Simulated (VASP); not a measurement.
Cr3O: single point with PBE

Crystal: Cr3O.

```
Cr O
1.0
     5.04363    0.00000    0.00000
    -2.52182    4.36791    0.00000
     0.00000    0.00000    3.95453
Cr O
6 2
Direct
  0.84147 0.68294 0.25000
  0.15853 0.84147 0.75000
  0.31706 0.15853 0.25000
  0.15853 0.31706 0.75000
  0.84147 0.15853 0.25000
  0.68294 0.84147 0.75000
  0.33333 0.66667 0.25000
  0.66667 0.33333 0.75000
```

| Property | Result |
| --- | --- |
| Program | VASP 6.6.1 |
| Task | single point |
| Functional | PBE |
| Potentials or basis | VASP PAW PBE potentials, release 64 (Cr_pv, O) |
| Cutoff | 520 eV |
| k mesh | 6 × 6 × 4 |
| Occupations | gaussian, width 0.1 eV |
| Spin | no spin polarisation |

| Item | Value |
| --- | --- |
| Pressure | -0.4 GPa |
| Largest force | 0.031 eV/Å |
| Band gap on the k mesh | zero (band 42 reaches 10.48 eV, above the bottom of band 43 at 9.71 eV) |

Forces on the atoms (eV/Å):
```
Cr   0.000 -0.031  0.000
Cr   0.027 -0.015  0.000
Cr   0.027  0.015  0.000
Cr   0.000  0.031  0.000
Cr  -0.027  0.015  0.000
Cr  -0.027 -0.015  0.000
O    0.000  0.000  0.000
O    0.000  0.000  0.000
```

Stress tensor (GPa, compression positive):
```
-0.40  0.00  0.00
 0.00 -0.40  0.00
 0.00  0.00 -0.54
```

Levels at points of the mesh, in eV from the Fermi level:
```csv
k point,band 38,band 39,band 40,band 41,band 42,band 43,band 44,band 45,band 46,band 47
"(0.00, 0.00, 0.00)",-1.48,-1.06,-1.06,-0.63,-0.14,-0.14,0.72,0.72,0.84,0.84
"(0.50, 0.00, 0.00)",-1.11,-1.09,-0.96,-0.88,-0.62,-0.19,0.30,0.45,0.46,0.55
"(0.00, 0.00, 0.50)",-2.21,-1.36,-1.36,0.19,0.19,0.19,0.19,0.26,0.26,1.24
"(0.50, 0.00, 0.50)",-1.40,-0.66,-0.66,-0.24,-0.24,0.29,0.29,0.33,0.33,0.55
```

Wall time 2.3 min on 1 thread of Oxide Virtual Turin-like Processor, on a shared host, peak memory 0.21 GiB.

Caveat: the k points lie up to 0.40 Å⁻¹ apart; the run has no spin polarisation. With open d or f shells a metallic result of PBE can be an artefact of self-interaction; +U or a hybrid may open a gap.
